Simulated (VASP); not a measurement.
# MgB2 (P6/mmm) in VASP: single point with PBE

Aim: the single point of MgB2 with PBE.

Everything below comes from runs of VASP 6.6.1. Logs are shortened: lines on timing, memory, paths and dates and some standing lists are left out, and cuts for length are marked.

## Step 1: The cell of the first run

The structure is hexagonal, space group P6/mmm (No. 191). The conventional cell has a = 3.073 Å, b = 3.073 Å, c = 3.532 Å, α = 90.00°, β = 90.00°, γ = 120.00°. Within 3.3 Å of Mg (site symmetry 6/mmm) lie 12 B at 2.50 Å and 6 Mg at 3.07 Å. Within 2.4 Å of B (site symmetry -6m2) lie 3 B at 1.77 Å.

## Step 2: Single point, PBE

INCAR

```
PREC = Accurate
ENCUT = 600
EDIFF = 1E-6
ISMEAR = 0
SIGMA = 0.1
LREAL = False
LASPH = True
NELM = 120
ALGO = Normal
ISIF = 2
LWAVE = False
LCHARG = False
GGA = PE
NBANDS = 11
GGA_COMPAT = False
```

KPOINTS

```
regular mesh
0
Gamma
  15 15 12
```

POSCAR

```
MgB2
1.0
    3.0726571759      0.0000000000      0.0000000000
   -1.5363285880      2.6609991715      0.0000000000
    0.0000000000      0.0000000000      3.5318418133
Mg B
1 2
Direct
    0.0000000000      0.0000000000      0.0000000000
    0.3333333333      0.6666666667      0.5000000000
    0.6666666667      0.3333333333      0.5000000000
```

Potentials or basis: VASP PAW PBE potentials, release 64 (Mg, B).

On the command line:

```console
$ cat potpaw_PBE.64/Mg/POTCAR potpaw_PBE.64/B/POTCAR > POTCAR
$ mpirun -np 1 vasp_std > vasp.out
```

OUTCAR:

```text
PREC = Accurate
   ENCUT = 600
   EDIFF = 1E-6
   ISMEAR = 0
   LREAL = False
   LASPH = True
   NELM = 120
   ISIF = 2
   GGA = PE

 ion  position               nearest neighbor table
   1  0.000  0.000  0.000-   2 2.50   3 2.50   2 2.50   3 2.50   3 2.50   3 2.50   2 2.50   2 2.50
                             3 2.50   3 2.50   2 2.50   2 2.50
   2  0.333  0.667  0.500-   3 1.77   3 1.77   3 1.77   1 2.50   1 2.50   1 2.50   1 2.50   1 2.50
                             1 2.50
   3  0.667  0.333  0.500-   2 1.77   2 1.77   2 1.77   1 2.50   1 2.50   1 2.50   1 2.50   1 2.50
                             1 2.50

  LATTYP: Found a hexagonal cell.
 ALAT       =     3.0726571759
 C/A-ratio  =     1.1494421965

  Lattice vectors:

 A1 = (   3.0726571759,   0.0000000000,   0.0000000000)
 A2 = (  -1.5363285880,   2.6609991715,   0.0000000000)
 A3 = (   0.0000000000,   0.0000000000,   3.5318418133)

Analysis of symmetry for initial positions (statically):
=====================================================================
 Subroutine PRICEL returns:
 Original cell was already a primitive cell.

 Routine SETGRP: Setting up the symmetry group for a
 hexagonal supercell.

 Subroutine GETGRP returns: Found 24 space group operations
 (whereof 24 operations were pure point group operations)
 out of a pool of 24 trial point group operations.

The static configuration has the point symmetry D_6h.

Analysis of symmetry for dynamics (positions and initial velocities):
=====================================================================
 Subroutine PRICEL returns:
 Original cell was already a primitive cell.

 Routine SETGRP: Setting up the symmetry group for a
 hexagonal supercell.

 Subroutine GETGRP returns: Found 24 space group operations
 (whereof 24 operations were pure point group operations)
 out of a pool of 24 trial point group operations.

The dynamic configuration has the point symmetry D_6h.

 Subroutine INISYM returns: Found 24 space group operations
 (whereof 24 operations are pure point group operations),
 and found     1 'primitive' translations

----------------------------------------------------------------------------------------

                                     Primitive cell

  volume of cell :      28.8775

  direct lattice vectors                    reciprocal lattice vectors
     3.072657176  0.000000000  0.000000000     0.325451211  0.187899344  0.000000000
    -1.536328588  2.660999171  0.000000000     0.000000000  0.375798689  0.000000000
     0.000000000  0.000000000  3.531841813     0.000000000  0.000000000  0.283138389

  length of vectors
     3.072657176  3.072657176  3.531841813     0.375798689  0.375798689  0.283138389
[... 97 lines left out ...]
   EFERMI =   0.00;   METHOD = LEGACY
   ISMEAR =     0;   SIGMA  =   0.10  broadening in eV -4-tet -1-fermi 0-gaus
   EFERMI_NEDOS =   21; number of points for ismear=-14 and -15
   IALGO  =     38    algorithm
   IMIX   =      4    mixing-type and parameters
     AMIX     =   0.40;   BMIX     =  1.00
     AMIX_MAG =   1.60;   BMIX_MAG =  1.00
  volume/ion in A,a.u.               =       9.63        64.96
  Fermi-wavevector in a.u.,A,eV,Ry     =   1.067214  2.016742 15.496294  1.138945
  Thomas-Fermi vector in A             =   2.202823
   LORBIT       =      0    0 simple, 1 ext, 2 COOP (PROOUT), +10 PAW based schemes
   GGA     = PE    functional components
   LHFCALC =     F    Hartree Fock is set to
   AEXX    =    0.0000 exact exchange contribution
   IVDW    =     0    specifies the selected vdW correction
   LEPSILON=     F    determine dielectric tensor
   LRPA    =     F    only Hartree local field effects (RPA)
 non-spin polarized calculation
 Gauss-broadening in eV      SIGMA  =   0.10
  energy-cutoff  :      600.00
  volume of cell :       28.88
 maximum number of plane-waves:       975
 NGX is ok and might be reduce to    28

 number of electron       8.0000000 magnetization

 Free energy of the ion-electron system (eV)
  ---------------------------------------------------
  ext. energy  EPLUGINS =         0.00000000
  ---------------------------------------------------
  free energy    TOTEN  =       -15.32713754 eV

  energy without entropy =      -15.32341228  energy(sigma->0) =      -15.32527491

 E-fermi :   5.2929     XC(G=0): -10.9304

 val. band max:        5.2923731057   @ k =   0.0667   0.0000   0.0000
 cond. band min:       5.2984280502   @ k =   0.1333   0.0000   0.3333
 fundamental gap:      0.0060549446
 Fermi energy:         5.2928812528

 k-point     1 :       0.0000    0.0000    0.0000
  band No.  band energies     occupation
      1      -7.1497      2.00000
      2       2.2908      2.00000
      3       5.6956      0.00000
      4       5.6956      0.00000
      5       6.8657      0.00000
      6      11.6904      0.00000
      7      11.6904      0.00000
      8      13.5429      0.00000
      9      15.3205      0.00000
     10      18.0965      0.00000
     11      21.4738      0.00000
[... 309 lines left out ...]
 k-point    24 :       0.4000    0.2000    0.0000
  band No.  band energies     occupation
      1      -2.7763      2.00000
      2      -2.0950      2.00000
      3       0.8912      2.00000
      4       6.0544      0.00000
      5       8.0136      0.00000
      6      10.8904      0.00000
      7      11.2481      0.00000
      8      13.3993      0.00000
      9      14.8290      0.00000
     10      17.1586      0.00000
     11      19.1413      0.00000

 [... further k-points ...]

------------------------ aborting loop because EDIFF is reached ----------------------------------------

  FORCE on cell =-STRESS in cart. coord.  units (eV):
  Direction    XX          YY          ZZ          XY          YZ          ZX
  --------------------------------------------------------------------------------------
  -------------------------------------------------------------------------------------
  Total       -0.0320611     -0.0320611     -0.0684171      0.0000000      0.0000000     -0.0000000
  in kB       -1.7788080     -1.7788080     -3.7959028      0.0000000      0.0000000     -0.0000000
  external PRESSURE =      -2.4511729 kB  Pullay stress =       0.0000000 kB

 VOLUME and BASIS-vectors are now :
 -----------------------------------------------------------------------------
  energy-cutoff  :      600.00
  volume of cell :       28.88
      direct lattice vectors                 reciprocal lattice vectors
     3.072657176  0.000000000  0.000000000     0.325451211  0.187899344  0.000000000
    -1.536328588  2.660999171  0.000000000     0.000000000  0.375798689  0.000000000
     0.000000000  0.000000000  3.531841813     0.000000000  0.000000000  0.283138389

 POSITION                                       TOTAL-FORCE (eV/Angst)
 -----------------------------------------------------------------------------------
      0.00000      0.00000      0.00000        -0.000000      0.000000      0.000000
     -0.00000      1.77400      1.76592         0.000000     -0.000000     -0.000000
      1.53633      0.88700      1.76592        -0.000000      0.000000      0.000000
 -----------------------------------------------------------------------------------
    total drift:                                0.000000      0.000000     -0.000000

  FREE ENERGIE OF THE ION-ELECTRON SYSTEM (eV)
  ---------------------------------------------------
  free  energy   TOTEN  =       -15.3271375375 eV

  energy  without entropy=      -15.3234122819  energy(sigma->0) =      -15.32527491
```

stdout:

```text
POSCAR found type information on POSCAR MgB
 POSCAR found :  2 types and       3 ions
 scaLAPACK will be used
 LDA part: xc-table for (Slater+PW92), standard interpolation
 POSCAR, INCAR and KPOINTS ok, starting setup
 FFT: planning ... GRIDC
 FFT: planning ... GRID_SOFT
 FFT: planning ... GRID
 WAVECAR not read
 entering main loop
```

Wall time 69 s (1 thread of Intel Xeon 8481C, shared host); peak memory 0.22 GiB.

What came out:

```
Free energy            : -15.3271 eV
Pressure               : -0.2 GPa
Band gap on the k mesh : zero (bands 4 and 5 overlap by 3.77 eV)
```

Stress tensor (GPa, compression positive):
```
-0.18  0.00  0.00
 0.00 -0.18  0.00
 0.00  0.00 -0.38
```
